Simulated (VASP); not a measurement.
# TaMo2C3 (P-6m2) in VASP: further runs, part 2 of 2

VASP 6.6.1.

**5. Relaxation of cell and atoms, PBE**

This run uses another cell than the first one, of 10.78 Å³/atom.

Contents of INCAR:

```
SYSTEM = TaMo2C3
PREC = Accurate
ENCUT = 600
EDIFF = 1E-7
ISMEAR = 0
SIGMA = 0.1
LREAL = .FALSE.
LASPH = .TRUE.
NELM = 120
ALGO = Normal
ISIF = 3
LWAVE = .FALSE.
LCHARG = .FALSE.
GGA = PE
IBRION = 2
NSW = 100
EDIFFG = -0.01
GGA_COMPAT = .FALSE.
NELMIN = 4
```

Contents of KPOINTS:

```
regular mesh
0
G
  12 12 4
  0 0 0
```

Contents of POSCAR:

```
TaMo2C3
1.0
    2.9530860352      0.0000000000      0.0000000000
   -1.4765430176      2.5574475260      0.0000000000
    0.0000000000      0.0000000000      8.5673160486
Ta Mo C
1 2 3
Direct
    0.0000000000      0.0000000000      0.0000000000
    0.0000000000      0.0000000000      0.3354787557
    0.0000000000      0.0000000000      0.6645212443
    0.3333333333      0.6666666667      0.1753947338
    0.3333333333      0.6666666667      0.8246052662
    0.3333333333      0.6666666667      0.5000000000
```

Potentials or basis: VASP PAW PBE potentials, release 64 (Ta_pv, Mo_sv, C).

Launch:

```bash
$ cat potpaw_PBE.64/Ta_pv/POTCAR potpaw_PBE.64/Mo_sv/POTCAR potpaw_PBE.64/C/POTCAR > POTCAR
$ mpirun -np 1 vasp_std > vasp.out
```

OUTCAR:

```text
SYSTEM = TaMo2C3
   PREC = Accurate
   ENCUT = 600
   EDIFF = 1E-7
   ISMEAR = 0
   LREAL = .FALSE.
   LASPH = .TRUE.
   NELM = 120
   ISIF = 3
   GGA = PE
   IBRION = 2
   NSW = 100
   EDIFFG = -0.01
   NELMIN = 4

 ion  position               nearest neighbor table
   1  0.000  0.000  0.000-   4 2.27   5 2.27   4 2.27   5 2.27   4 2.27   5 2.27   2 2.87   3 2.87

   2  0.000  0.000  0.335-   4 2.19   4 2.19   4 2.19   6 2.21   6 2.21   6 2.21   3 2.82   1 2.87

   3  0.000  0.000  0.665-   5 2.19   5 2.19   5 2.19   6 2.21   6 2.21   6 2.21   2 2.82   1 2.87

   4  0.333  0.667  0.175-   2 2.19   2 2.19   2 2.19   1 2.27   1 2.27   1 2.27
   5  0.333  0.667  0.825-   3 2.19   3 2.19   3 2.19   1 2.27   1 2.27   1 2.27
   6  0.333  0.667  0.500-   2 2.21   3 2.21   2 2.21   3 2.21   2 2.21   3 2.21

  LATTYP: Found a hexagonal cell.
[... 399 lines left out ...]
  free energy    TOTEN  =       -62.22149566 eV

  energy without entropy =      -62.21280050  energy(sigma->0) =      -62.21714808

 E-fermi :   9.6855     XC(G=0): -13.3330

 val. band max:        9.6775160225   @ k =   0.5000   0.0000   0.0000
 cond. band min:       9.7116465758   @ k =   0.3333   0.1667   0.2500
 fundamental gap:      0.0341305534
 Fermi energy:         9.6854664879

 k-point     1 :       0.0000    0.0000    0.0000
  band No.  band energies     occupation
      1     -51.1559      2.00000
      2     -51.1137      2.00000
      3     -25.5053      2.00000
      4     -25.1759      2.00000
      5     -24.9041      2.00000
      6     -24.9041      2.00000
[... 781 lines left out ...]
     29      12.9416      0.00000
     30      13.1689      0.00000

 [... further k-points ...]

------------------------ aborting loop because EDIFF is reached ----------------------------------------

  FORCE on cell =-STRESS in cart. coord.  units (eV):
  Direction    XX          YY          ZZ          XY          YZ          ZX
  --------------------------------------------------------------------------------------
  -------------------------------------------------------------------------------------
  Total        0.0019082      0.0019082      0.0043673     -0.0000000      0.0000000      0.0000000
  in kB        0.0471951      0.0471951      0.1080174     -0.0000000      0.0000000      0.0000000
  external PRESSURE =       0.0674692 kB  Pullay stress =       0.0000000 kB
[... 21 lines left out ...]
  FREE ENERGIE OF THE ION-ELECTRON SYSTEM (eV)
  ---------------------------------------------------
  free  energy   TOTEN  =       -62.2214956551 eV

  energy  without entropy=      -62.2128005040  energy(sigma->0) =      -62.21714808

 reached required accuracy - stopping structural energy minimisation
```

CONTCAR:

```text
TaMo2C3
   1.00000000000000
     2.9574951985827345    0.0000000000000000   -0.0000000000000000
    -1.4787475992913672    2.5612659734986853   -0.0000000000000000
     0.0000000000000000   -0.0000000000000000    8.5517629396192376
  Ta              Mo              C
     1     2     3
Direct
     0.0000000000000000    1.0000000000000000    1.0000000000000000
     0.0000000000000000    0.0000000000000000    0.3352192590745976
     1.0000000000000000    0.0000000000000000    0.6647807409254024
     0.3333333332999970    0.6666666667000030    0.1755342238005803
     0.3333333332999970    0.6666666667000030    0.8244657761994197
     0.3333333332999970    0.6666666667000030    0.5000000000000000

  0.00000000E+00  0.00000000E+00  0.00000000E+00
  0.00000000E+00  0.00000000E+00  0.00000000E+00
  0.00000000E+00  0.00000000E+00  0.00000000E+00
  0.00000000E+00  0.00000000E+00  0.00000000E+00
  0.00000000E+00  0.00000000E+00  0.00000000E+00
  0.00000000E+00  0.00000000E+00  0.00000000E+00
```

It took 11 min on 1 thread of Oxide Virtual Turin-like, shared host; peak memory 0.26 GiB.

What came out:

```
Free energy                           : -62.2215 eV
Relaxed volume                        : 10.80 Å³/atom
Relaxed cell                          : a = 2.957 Å, b = 2.957 Å, c = 8.552 Å, α = 90.00°, β = 90.00°, γ = 120.00°
Space group after relaxing (to 0.1 Å) : P-6m2 (No. 187)
Energy gained by relaxing             : 0.2 meV/atom
Ionic steps                           : 6
Pressure after relaxing               : 0.0 GPa
Band gap on the k mesh                : zero (an odd number of electrons rules out a gap without spin polarisation)
```

The path:
```tsv
step	energy change (eV)	largest force (eV/Å)	pressure (GPa)	volume (Å³)
1	0.0000	0.1065	0.24	64.70
2	0.0001	0.1377	-0.23	64.85
3	-0.0011	0.0106	0.01	64.78
4	-0.0011	0.0143	0.00	64.78
5	-0.0011	0.0115	0.01	64.78
6	-0.0011	0.0005	0.01	64.78
```

Final structure:
```
Ta Mo C
1.0
     2.95750    0.00000    0.00000
    -1.47875    2.56127    0.00000
     0.00000    0.00000    8.55176
Ta Mo C
1 2 3
Direct
  0.00000 0.00000 0.00000
  0.00000 0.00000 0.33522
  0.00000 0.00000 0.66478
  0.33333 0.66667 0.17553
  0.33333 0.66667 0.82447
  0.33333 0.66667 0.50000
```

Caveat: spin-orbit coupling is left out, which moves the levels of the heavy elements; an odd number of electrons without spin polarisation forces a metal; a magnetic or distorted state may lie lower.

**6. Overview**

| task | cell | k mesh | smearing | gap on the mesh (eV) | pressure (GPa) | largest force (eV/Å) |
| --- | --- | --- | --- | --- | --- | --- |
| single point | a = 3.229, b = 3.229, c = 8.231 Å, angles 90.0, 90.0, 120.0°, 6 atoms, atomic positions A | 5 × 5 × 2 | gaussian 0.2 eV | none | 0.1 | 0.04 |
| single point | a = 2.953, b = 2.953, c = 8.567 Å, angles 90.0, 90.0, 120.0°, 6 atoms, atomic positions B | 6 × 6 × 2 | gaussian 0.1 eV | none | 0.3 | 0.02 |
| single point | a = 4.154, b = 4.154, c = 5.643 Å, angles 90.0, 90.0, 120.0°, 6 atoms, atomic positions C | 4 × 4 × 3 | gaussian 0.2 eV | none | 0.2 | 0.11 |
| relaxation of cell and atoms | relaxed from a = 2.953, b = 2.953, c = 8.567 Å, angles 90.0, 90.0, 120.0°, 6 atoms, atomic positions B | 12 × 12 × 4 | gaussian 0.1 eV | none | 0.0 | - |

Alike in all rows: level PBE; potentials or basis VASP PAW PBE potentials, release 64 (Ta_pv, Mo_sv, C); no spin polarisation; cutoff (eV) 600.

Caveats: some runs use coarse meshes; spin-orbit coupling is left out, which moves the levels of the heavy elements; an odd number of electrons without spin polarisation forces a metal; a magnetic or distorted state may lie lower.

Total energies depend on the potentials used, so only differences within one code and one set of settings carry meaning.

The gap in the log of VASP goes by the Fermi energy; the results here count the filled bands.